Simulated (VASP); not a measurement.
# Sc6Cu5Si6 (a cell with a defect) in VASP: further runs

Runs on Sc6Cu5Si6 (a cell with a defect). Level: PBE+D3(BJ). Tasks: single point.

Everything below comes from runs of VASP 6.6.1. Logs are shortened: lines on timing, memory, paths and dates and some standing lists are left out, and cuts for length are marked.

## (1) The cell of the first run

The cell holds a defect, 17 atoms: a = 6.511 Å, b = 6.511 Å, c = 8.043 Å, α = 90.00°, β = 90.00°, γ = 120.00°.

## (2) Single point, PBE+D3(BJ)

INCAR

```
PREC = Accurate ; ENCUT = 520
EDIFF = 1E-6 ; ISMEAR = -1
SIGMA = 0.05 ; LREAL = False
LASPH = True ; NELM = 120
ALGO = Normal ; ISIF = 2
LWAVE = False ; LCHARG = False
GGA = PE ; IVDW = 12
NBANDS = 86 ; NELECT = 146.0
GGA_COMPAT = False
```

KPOINTS

```
regular mesh
0
Gamma
  2 2 1
```

POSCAR

```
Sc6Cu5Si6
1.0
    6.5107460000      0.0000000000      0.0000000000
   -3.2553730000      5.6384710000      0.0000000000
    0.0000000000      0.0000000000      8.0429860000
Sc Si Cu
6 6 5
Direct
    0.4609382282      0.4413785227      0.2396000689
    0.5146220576      0.0017735304      0.2401471294
   -0.0416285703      0.4876144614      0.2426213349
    0.4536593879      0.4356677546      0.7595686478
    0.5860699008      0.0041323259      0.7607249347
    0.0287725447      0.5939198765      0.7383700531
    0.6708189025      0.3483568506     -0.0184135593
    0.3446659140      0.6679825080      0.0051970748
   -0.0049541214     -0.0260354270      0.2535376787
    0.6590083132      0.3134005655      0.4999511376
    0.3049266978      0.6323700166      0.4892710245
    0.0240665709     -0.0083887990      0.7687194781
    0.0141766632      0.2477444683      0.0393013242
    0.7729450030      0.8041009699      0.0000000000
   -0.0067237148      0.2492874398      0.4837755530
    0.2287363949      0.0073246808      0.5041908565
    0.7479474201      0.7486072022      0.4869211509
```

Potentials or basis: VASP PAW PBE potentials, release 64 (Sc_sv, Si, Cu).

Started as:

```console
$ cat potpaw_PBE.64/Sc_sv/POTCAR potpaw_PBE.64/Si/POTCAR potpaw_PBE.64/Cu/POTCAR > POTCAR
$ mpirun -np 1 vasp_std > vasp.out
```

OUTCAR:

```text
PREC = Accurate
   ENCUT = 520
   EDIFF = 1E-6
   ISMEAR = -1
   LREAL = False
   LASPH = True
   NELM = 120
   ISIF = 2
   GGA = PE
   IVDW = 12
   NELECT = 146.0
 IVDW          = 12

 ion  position               nearest neighbor table
   1  0.461  0.441  0.240-   7 2.71   8 2.72  17 2.78  10 2.80  11 2.81  14 2.94  13 3.00   9 3.04
                             2 3.05   3 3.10
   2  0.515  0.002  0.240-   8 2.67  10 2.73  16 2.84   7 2.86  11 2.89   3 3.04   1 3.05   9 3.22

   3  0.958  0.488  0.243-  13 2.41  15 2.56   7 2.65  10 2.68  11 2.79   8 2.90   2 3.04   9 3.06
                             1 3.10
   4  0.454  0.436  0.760-   7 2.51   8 2.79  10 2.80  12 2.85  11 2.92  17 2.95  14 2.97   5 3.33
                             5 3.35   6 3.35   6 3.40
   5  0.586  0.004  0.761-   7 2.69   8 2.77  10 2.78  12 2.89  14 2.91  11 3.09   6 3.26   4 3.33
                             4 3.35
   6  0.029  0.594  0.738-  12 2.62  11 2.62   8 2.84   7 2.84  10 2.90  15 2.96  16 3.00   5 3.26
                             4 3.35   4 3.40
   7  0.671  0.348  0.982-   4 2.51   3 2.65  13 2.67   5 2.69  14 2.70   1 2.71   6 2.84   2 2.86
[... 14 lines left out ...]
  15  0.993  0.249  0.484-  11 2.30  10 2.42   3 2.56   9 2.58  16 2.70  12 2.91   6 2.96
  16  0.229  0.007  0.504-   9 2.47  12 2.49  10 2.50  15 2.70  17 2.72  11 2.73   2 2.84   6 3.00

  17  0.748  0.749  0.487-   9 2.43  11 2.59  10 2.60  16 2.72   1 2.78  12 2.83   4 2.95

  LATTYP: Found a hexagonal cell.
 ALAT       =     6.5107460000
 C/A-ratio  =     1.2353401592

  Lattice vectors:

 A1 = (   6.5107460000,   0.0000000000,   0.0000000000)
 A2 = (  -3.2553730000,   5.6384710000,   0.0000000000)
 A3 = (   0.0000000000,   0.0000000000,   8.0429860000)

Analysis of symmetry for initial positions (statically):
=====================================================================
 Subroutine PRICEL returns:
 Original cell was already a primitive cell.

 Routine SETGRP: Setting up the symmetry group for a
 hexagonal supercell.

 Subroutine GETGRP returns: Found  1 space group operations
 (whereof  1 operations were pure point group operations)
 out of a pool of 24 trial point group operations.

The static configuration has the point symmetry C_1 .

Analysis of symmetry for dynamics (positions and initial velocities):
=====================================================================
 Subroutine PRICEL returns:
 Original cell was already a primitive cell.

 Routine SETGRP: Setting up the symmetry group for a
 hexagonal supercell.

 Subroutine GETGRP returns: Found  1 space group operations
 (whereof  1 operations were pure point group operations)
 out of a pool of 24 trial point group operations.
[... 117 lines left out ...]
   ISYM   =      2    0-nonsym 1-usesym 2-fastsym
   POTIM  = 0.5000    time-step for ionic-motion
   TEBEG  =    0.0;   TEEND  =   0.0 temperature during run
   PSTRESS=    0.0 pullay stress
   NELECT =     146.0000    total number of electrons
   NUPDOWN=      -1.0000    fix difference up-down
   EMIN   =  10.00;   EMAX   =-10.00  energy-range for DOS
   EFERMI =   0.00;   METHOD = LEGACY
   ISMEAR =    -1;   SIGMA  =   0.05  broadening in eV -4-tet -1-fermi 0-gaus
   EFERMI_NEDOS =   21; number of points for ismear=-14 and -15
   IALGO  =     38    algorithm
   IMIX   =      4    mixing-type and parameters
     AMIX     =   0.40;   BMIX     =  1.00
     AMIX_MAG =   1.60;   BMIX_MAG =  1.00
  volume/ion in A,a.u.               =      17.37       117.21
  Fermi-wavevector in a.u.,A,eV,Ry     =   1.294561  2.446366 22.801856  1.675889
  Thomas-Fermi vector in A             =   2.426136
   LORBIT       =      0    0 simple, 1 ext, 2 COOP (PROOUT), +10 PAW based schemes
   GGA     = PE    functional components
   LHFCALC =     F    Hartree Fock is set to
   AEXX    =    0.0000 exact exchange contribution
   IVDW    =    12    specifies the selected vdW correction
   LEPSILON=     F    determine dielectric tensor
   LRPA    =     F    only Hartree local field effects (RPA)
 non-spin polarized calculation
  energy-cutoff  :      520.00
  volume of cell :      295.26
 maximum number of plane-waves:      7972
   NGX = 25   NGY = 25   NGZ = 29

 number of electron     146.0000007 magnetization

 Free energy of the ion-electron system (eV)
  ---------------------------------------------------
  ext. energy  EPLUGINS =         0.00000000
  ---------------------------------------------------
  free energy    TOTEN  =       -89.98534554 eV

  energy without entropy =      -89.93634212  energy(sigma->0) =      -89.96084383

 E-fermi :   6.1033     XC(G=0): -10.8170

 val. band max:        6.0634281919   @ k =   0.5000   0.5000   0.0000
 cond. band min:       6.1194738371   @ k =   0.0000   0.5000   0.0000
 fundamental gap:      0.0560456451
 Fermi energy:         6.1032965325

 k-point     1 :       0.0000    0.0000    0.0000
  band No.  band energies     occupation
      1     -43.4439      2.00000
      2     -43.3185      2.00000
      3     -43.2635      2.00000
      4     -43.2622      2.00000
      5     -43.1396      2.00000
      6     -43.0569      2.00000
[... 341 lines left out ...]
     84       8.0814      0.00000
     85       8.1769      0.00000
 [bands above 85 left out]

------------------------ aborting loop because EDIFF is reached ----------------------------------------

 Edisp (eV)   -7.35477

 E8    (eV) :    -3.2777

  FORCE on cell =-STRESS in cart. coord.  units (eV):
  Direction    XX          YY          ZZ          XY          YZ          ZX
  --------------------------------------------------------------------------------------
  -------------------------------------------------------------------------------------
  Total      -4.95881    -3.83248     1.63423    -1.78788     1.01954    -0.79918
  in kB     -26.90785   -20.79607     8.86779    -9.70150     5.53230    -4.33658
  external pressure =      -12.95 kB  Pullay stress =        0.00 kB

 VOLUME and BASIS-vectors are now :
 -----------------------------------------------------------------------------
  energy-cutoff  :      520.00
  volume of cell :      295.26
      direct lattice vectors                 reciprocal lattice vectors
     6.510746000  0.000000000  0.000000000     0.153592230  0.088676522  0.000000000
    -3.255373000  5.638471000  0.000000000     0.000000000  0.177353045  0.000000000
     0.000000000  0.000000000  8.042986000     0.000000000  0.000000000  0.124331933

 POSITION                                       TOTAL-FORCE (eV/Angst)
 -----------------------------------------------------------------------------------
      1.56420      2.48870      1.92710        -0.880512      0.097648      0.403756
      3.34480      0.01000      1.93150         0.662105     -0.749770     -0.116214
      4.65235      2.74940      1.95140         0.094417      2.677650      0.375738
      1.53540      2.45650      6.10920        -0.940091      0.372127     -1.018873
      3.80230      0.02330      6.11850        -0.529012     -0.181732     -0.458745
     -1.74610      3.34880      5.93870        -0.117213     -1.520459      0.525289
[... 9 lines left out ...]
      1.46540      0.04130      4.05520         0.408116     -0.265959      0.116848
      2.43270      4.22100      3.91630        -0.032809      0.054848      0.471927
 -----------------------------------------------------------------------------------
    total drift:                               -0.001158     -0.001229      0.000194

  FREE ENERGIE OF THE ION-ELECTRON SYSTEM (eV)
  ---------------------------------------------------
  free  energy   TOTEN  =       -97.3401175650 eV

  energy  without entropy=      -97.2911141370  energy(sigma->0) =      -97.31561585
```

OSZICAR:

```text
N       E                     dE             d eps       ncg     rms          rms(c)
DAV:   1     0.234106578916E+04    0.23411E+04   -0.60762E+04   688   0.202E+03
DAV:   2     0.258016916744E+03   -0.20830E+04   -0.20503E+04   848   0.706E+02
DAV:   3    -0.725702252093E+02   -0.33059E+03   -0.31624E+03  1038   0.353E+02
[... 11 lines left out ...]
DAV:  15    -0.899853148193E+02   -0.17135E-03   -0.25753E-03   984   0.569E-01    0.395E-02
DAV:  16    -0.899853485801E+02   -0.33761E-04   -0.64940E-04  1168   0.191E-01    0.188E-02
DAV:  17    -0.899853476858E+02    0.89435E-06   -0.55328E-05   976   0.634E-02    0.111E-02
DAV:  18    -0.899853460528E+02    0.16330E-05   -0.12076E-05   736   0.648E-02    0.654E-03
DAV:  19    -0.899853455440E+02    0.50880E-06   -0.50810E-06   648   0.523E-02
   1 F= -.97340118E+02 E0= -.97315616E+02  d E =-.490034E-01
```

It took 6.8 min on 1 thread of Intel Xeon 8259CL, shared host; peak memory 0.38 GiB.

What came out:

| Item | Value |
| --- | --- |
| Free energy | -97.3401 eV |
| Largest force | 2.706 eV/Å |
| Dispersion energy per atom | -0.433 eV |

Forces in eV/Å, atoms in the order of the input:
```
Sc  -0.881  0.098  0.404
Sc   0.662 -0.750 -0.116
Sc   0.094  2.678  0.376
Sc  -0.940  0.372 -1.019
Sc  -0.529 -0.182 -0.459
Sc  -0.117 -1.520  0.525
Si   0.946 -0.255  1.143
Si  -0.287 -0.357 -0.493
Si  -0.122  0.527  0.047
Si  -0.490  0.336  0.194
Si   1.025  1.377  0.202
Si  -0.792  0.850 -0.665
Cu   0.438 -0.481 -1.729
Cu   0.282 -1.088  0.134
Cu   0.334 -1.392  0.868
Cu   0.408 -0.266  0.117
Cu  -0.033  0.055  0.472
```

Caveat: the k points lie up to 0.78 Å⁻¹ apart; the cell carries a net charge on a neutralising background, which shifts energy and pressure; the cell is charged against a uniform background, so pressure and absolute levels hang on convention.

## (3) Single point, PBE+D3(BJ)

INCAR

```
  ALGO = Normal
  EDIFF = 1E-6
  ENCUT = 520
  GGA = PE
  GGA_COMPAT = False
  ISIF = 2
  ISMEAR = -1
  IVDW = 12
  LASPH = True
  LCHARG = True
  LELF = True
  LREAL = False
  LVHAR = True
  LWAVE = False
  NBANDS = 86
  NELECT = 146.0
  NELM = 120
  PREC = Accurate
  SIGMA = 0.05
```

KPOINTS

```
k-points
0
Gamma
  2 2 1
```

POSCAR

```
Sc6Cu5Si6
1.0
    6.5107460000      0.0000000000      0.0000000000
   -3.2553730000      5.6384710000      0.0000000000
    0.0000000000      0.0000000000      8.0429860000
Sc Si Cu
6 6 5
Direct
    0.4142535971      0.4103062692      0.2618554850
    0.5647191618      0.0162632742      0.2570438392
   -0.0389743625      0.5259759250      0.2299519109
    0.4436338434      0.4561342960      0.7632115734
    0.5374529663     -0.0109604182      0.7727602659
    0.0042535820      0.5722828050      0.7417145821
    0.6465349138      0.2848289900     -0.0076091143
    0.3376774883      0.6568624721      0.0215218577
    0.0133264293      0.0062250919      0.2514116026
    0.6814631020      0.3282982213      0.5346148806
    0.3463148978      0.6622185341      0.4796725992
    0.0670861983     -0.0014188244      0.7788400974
    0.0140278981      0.2863364909     -0.0370882157
    0.7134092587      0.6943371705      0.0160512526
   -0.0081271134      0.2370500797      0.4870703492
    0.2820536303      0.0426002014      0.4985959195
    0.7687828783      0.7887421962      0.4907505745
```

Potentials or basis: VASP PAW PBE potentials, release 64 (Sc_sv, Si, Cu).

Started as:

```console
$ cat potpaw_PBE.64/Sc_sv/POTCAR potpaw_PBE.64/Si/POTCAR potpaw_PBE.64/Cu/POTCAR > POTCAR
$ mpirun -np 1 vasp_std > vasp.out
```

It took 6.6 min on 1 thread of Intel Xeon 8259CL, shared host; peak memory 0.38 GiB.

Results (log left out):

| Quantity | Value |
| --- | --- |
| Free energy | -96.6503 eV |
| Largest force | 2.350 eV/Å |
| Dispersion energy per atom | -0.432 eV |

Forces on the atoms (eV/Å):
```
Sc   0.792  0.771 -0.244
Sc   0.329 -1.164 -0.100
Sc   0.725  1.051  1.019
Sc   0.029 -0.276 -0.895
Sc   0.470 -0.782 -1.155
Sc   0.542 -0.161  0.415
Si  -0.618  1.699  0.972
Si  -0.441  0.519 -0.761
Si  -0.524 -0.745 -0.382
Si  -0.758  0.236 -2.212
Si  -1.092  0.240  1.718
Si  -0.968  0.356 -0.329
Cu   0.556 -1.486  0.628
Cu   0.907  1.092  0.133
Cu   0.381  0.366  0.346
Cu  -0.681 -1.032  0.367
Cu   0.350 -0.683  0.478
```

Levels at points of the mesh, in eV from the Fermi level:
| k point | band 69 | band 70 | band 71 | band 72 | band 73 | band 74 | band 75 | band 76 | band 77 | band 78 |
| --- | --- | --- | --- | --- | --- | --- | --- | --- | --- | --- |
| (0.00, 0.00, 0.00) | -1.31 | -0.72 | -0.51 | -0.06 | 0.28 | 0.32 | 0.60 | 0.69 | 0.77 | 0.84 |
| (0.50, 0.00, 0.00) | -0.95 | -0.75 | -0.63 | -0.63 | -0.28 | -0.05 | 0.38 | 0.80 | 0.85 | 1.12 |
| (0.00, 0.50, 0.00) | -0.94 | -0.86 | -0.76 | -0.61 | -0.37 | 0.24 | 0.29 | 0.64 | 0.92 | 1.07 |
| (0.50, 0.50, 0.00) | -0.88 | -0.84 | -0.76 | -0.64 | -0.28 | 0.00 | 0.36 | 0.73 | 0.85 | 0.98 |

Caveat: the k points lie up to 0.78 Å⁻¹ apart; the cell carries a net charge on a neutralising background, which shifts energy and pressure; the cell is charged against a uniform background, so pressure and absolute levels hang on convention.
